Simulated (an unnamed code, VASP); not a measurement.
## One calculation of InAg2, two programs

The input INCAR:

```
  PREC = Accurate
  ENCUT = 600
  EDIFF = 1E-6
  ISMEAR = 0
  SIGMA = 0.1
  LREAL = False
  LASPH = True
  NELM = 60
  ALGO = Normal
  ISIF = 3
  LWAVE = False
  LCHARG = False
  GGA = PE
  IBRION = 2
  NSW = 90
  EDIFFG = -0.04
```

The input KPOINTS:

```
Automatic mesh
0
Gamma
  6 6 2
```

Contents of POSCAR:

```
InAg2
1.0
    2.9916992700      0.0000000000      0.0000000000
   -1.4958496400      2.5908875700      0.0000000000
    0.0000000000      0.0000000000      7.8703313800
In Ag
1 2
Direct
    0.0000000000      0.0000000000      0.0000000000
    0.3333333300      0.6666666700      0.3308602500
    0.6666666700      0.3333333300      0.6691397500
```

Input for the unnamed code:

```yaml
crystal:
  lattice:
    - [2.99169927, 0.0, 0.0]
    - [-1.49584964, 2.59088757, 0.0]
    - [0.0, 0.0, 7.87033138]
  atoms:
    - { symbol: In, position: [0.0, 0.0, 0.0] }
    - { symbol: Ag, position: [0.33333333, 0.66666667, 0.33086025] }
    - { symbol: Ag, position: [0.66666667, 0.33333333, 0.66913975] }
basis:
  ecutwfc: 420
kpoints:
  mp_grid: { grid: [6, 6, 2] }
hamiltonian:
  xc: pbe
scf:
  occupations: { method: gaussian, width: 0.1 }
  lower_state_search: "off"
output:
  forces: true
  stress: true
  eigenvalues: true
relax:
  adjacent_minimum: "off"
  f_tol: 0.04
  max_steps: 70
  cell: { stress_tol: 0.4 }
```

Alike in both runs: task relaxation of cell and atoms; functional PBE; k mesh 6 × 6 × 2; occupations gaussian, width 0.1 eV; no spin polarisation.

|  | VASP | unnamed code |
| --- | --- | --- |
| version | VASP 6.6.1 | unnamed code |
| potentials or method | VASP PAW PBE potentials, release 64 (In_d, Ag) | scalar-relativistic, plane waves, PAW |
| plane-wave cutoff (eV) | 600 | 420 |
| valence electrons in the cell | 35 | 51 |

The unnamed code gave:

```
gap on the k mesh at the Fermi level, each at its own relaxed structure (eV)  : none
relaxed volume (Å³/atom)                                                      : 20.67
relaxed length of the cell vector where the two differ most in proportion (Å) : 6.703
```

Q: What did VASP give for the same quantities?

A: gap on the k mesh at the Fermi level, each at its own relaxed structure (eV): none; relaxed volume (Å³/atom): 20.69; relaxed length of the cell vector where the two differ most in proportion (Å): 6.669.

A gap of «none» marks a metal or a gap that the smearing closes. VASP's potentials hold 35 valence electrons a cell and the unnamed code's 51, so a difference there can come from the potentials and not from the codes.

The k mesh is coarse, so the values compare programs but aren't converged.

Run times:

- unnamed code: 30 s of wall time on 1 thread of an Intel Xeon at 2.5 GHz (Skylake/Cascade Lake), started by `dft run input.yaml --threads 1 --pin off --max-ram 2560MiB --backend cpu --events-out ev --progress --plain --runs-dir out`.

Each run was timed once on a host shared with other jobs, which can slow it. The unnamed code's time covers its whole relaxation, of 9 steps. The unnamed code was a development build. These times show the scale of the cost.
